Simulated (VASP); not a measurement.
Ti: single point with PBE

Crystal: Ti.

```xyz
1
Lattice="0.0000 2.1519 2.0559 2.0080 0.0000 2.0559 2.0080 2.1519 0.0000" Properties=species:S:1:pos:R:3 pbc="T T T"
Ti    0.0000    0.0000    0.0000
```

This cell differs from its parent crystal: normal strain along x -0.0233, normal strain along y +0.0467.

```yaml
Program: VASP 6.6.1
Task: single point
Functional: PBE
Potentials_or_basis: VASP PAW PBE potentials, release 64 (Ti_sv)
Cutoff: 520 eV
k_mesh: 18 × 18 × 18
Occupations: gaussian, width 0.15 eV
Spin: no spin polarisation
```

| Item | Value |
| --- | --- |
| Pressure | -2.5 GPa |
| Band gap on the k mesh | zero (bands 6 and 7 overlap by 1.18 eV) |

Stress tensor (GPa, compression positive):
```
-1.52  0.00  0.00
 0.00 -3.79  0.00
 0.00  0.00 -2.28
```

Levels at points of the mesh, in eV from the Fermi level:
| k point | band 2 | band 3 | band 4 | band 5 | band 6 | band 7 | band 8 | band 9 | band 10 | band 11 |
| --- | --- | --- | --- | --- | --- | --- | --- | --- | --- | --- |
| (0.00, 0.00, 0.00) | -32.63 | -32.62 | -32.62 | -6.03 | 0.58 | 0.96 | 1.12 | 2.16 | 2.70 | 15.19 |
| (0.50, 0.00, 0.00) | -33.25 | -32.73 | -32.67 | -2.52 | 0.52 | 0.60 | 1.02 | 3.38 | 3.58 | 7.96 |
| (0.50, 0.50, 0.00) | -33.21 | -32.89 | -32.81 | -2.48 | -1.62 | 2.89 | 3.43 | 3.54 | 3.94 | 11.26 |
| (0.50, 0.00, 0.50) | -33.20 | -32.81 | -32.79 | -2.51 | -1.56 | 2.09 | 3.50 | 3.67 | 3.78 | 9.62 |
| (0.00, 0.50, 0.50) | -33.20 | -32.91 | -32.84 | -2.46 | -1.69 | 3.33 | 3.45 | 3.61 | 3.90 | 10.94 |

It took 2.3 min on 1 thread of Intel(R) Xeon(R) Platinum 8488C (Sapphire Rapids), with other jobs on the host, peak memory 0.29 GiB.

Caveat: the cell differs from its parent crystal (normal strain along x -0.0233, normal strain along y +0.0467).
